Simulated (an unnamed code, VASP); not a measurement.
# Two plane-wave programs on TiO2

```
Ti O
1.0
    -1.89928    1.89928    4.85127
     1.89928   -1.89928    4.85127
     1.89928    1.89928   -4.85127
Ti O
2 4
Direct
  0.00000 0.00000 0.00000
  0.75000 0.25000 0.50000
  0.20642 0.20642 0.00000
  0.95642 0.45642 0.50000
  0.54358 0.04358 0.50000
  0.79358 0.79358 0.00000
```

Alike in both runs: functional PBE; k mesh 10 × 10 × 10; occupations gaussian, width 0.02 eV; no spin polarisation.

The unnamed code relaxed the structure, and its values are those at the end. VASP's run is a single point on that final structure, the one shown.

```csv
,VASP,unnamed code
version,VASP 6.6.1,unnamed code
potentials or method,"VASP PAW PBE potentials, release 64 (Ti_sv, O)","scalar-relativistic, plane waves, PAW"
plane-wave cutoff (eV),600,420
valence electrons in the cell,48,48
```

|  | VASP | unnamed code | unnamed code less VASP |
| --- | --- | --- | --- |
| gap on the k mesh at the Fermi level (eV) | 2.11 | 2.14 | +0.025 |
| least direct gap on the mesh (eV) | 2.41 | 2.43 | +0.021 |
| pressure (GPa) | 0.5 | 0.0 | -0.44 |
| rms of the force components (eV/Å) | 0.009 | 0.000 | -0.0091 |

The functional is the same, so the differences come from potentials, cutoffs and numerics.

Run times:

- unnamed code: 6.5 s of wall time on 4 threads of an AMD EPYC 9R45 (Zen 5), started by `dft run input.yaml --threads 4 --pin off --max-ram 12288MiB --backend cpu --events-out ev --progress --plain --runs-dir out`.

Each time is that of a single run on a host shared with other jobs, which can slow it. The unnamed code's time covers its whole relaxation, of 7 steps. The unnamed code was a development build.
